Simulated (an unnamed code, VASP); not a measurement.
## MgSe in VASP and in the unnamed code

```xyz
2
Lattice="-0.0356 2.9296 2.9296 2.9296 -0.0356 2.9296 2.9296 2.9296 -0.0356" Properties=species:S:1:pos:R:3 pbc="T T T"
Mg   -0.0068   -0.0068   -0.0068
Se    1.4627    1.4627    1.4627
```

Alike in both runs: task single point; functional LDA; k mesh 6 × 6 × 6; no spin polarisation.

```csv
,VASP,unnamed code
version,VASP 6.6.1,unnamed code
potentials or method,"VASP PAW LDA potentials, release 64 (Mg, Se), cutoff 600 eV","scalar-relativistic, plane waves, PAW"
occupations,"gaussian, width 0.01 eV",fixed
valence electrons in the cell,8,26
```

The unnamed code gave:

```
gap on the k mesh at the Fermi level (eV) : 2.42
least direct gap on the mesh (eV)         : 2.42
```

**Question.** Estimate VASP's values.

**Answer.** gap on the k mesh at the Fermi level (eV): 2.44; least direct gap on the mesh (eV): 2.44.

LDA's correlation is that of Perdew and Zunger in VASP and of Perdew and Wang (1992) in the unnamed code. VASP's potentials hold 8 valence electrons a cell and the unnamed code's 26, so a difference there can come from the potentials and not from the codes.

Run times:

|  | VASP | unnamed code |
| --- | --- | --- |
| wall time | not given | 1 s |
| run on | 1 core | 4 threads |
| processor | AMD EPYC 7R13 (Zen 3) | Intel Xeon Platinum 8559C (Emerald Rapids) |
| launch command | `mpirun -np 1 vasp_std > vasp.out` | `dft run input.yaml --threads 4 --pin off --max-ram 10240MiB --backend cpu --events-out ev --progress --plain --runs-dir out` |

Each time is that of a single run on a shared host, so it is rough. A run may also have computed things that aren't shown. The unnamed code was a development build.
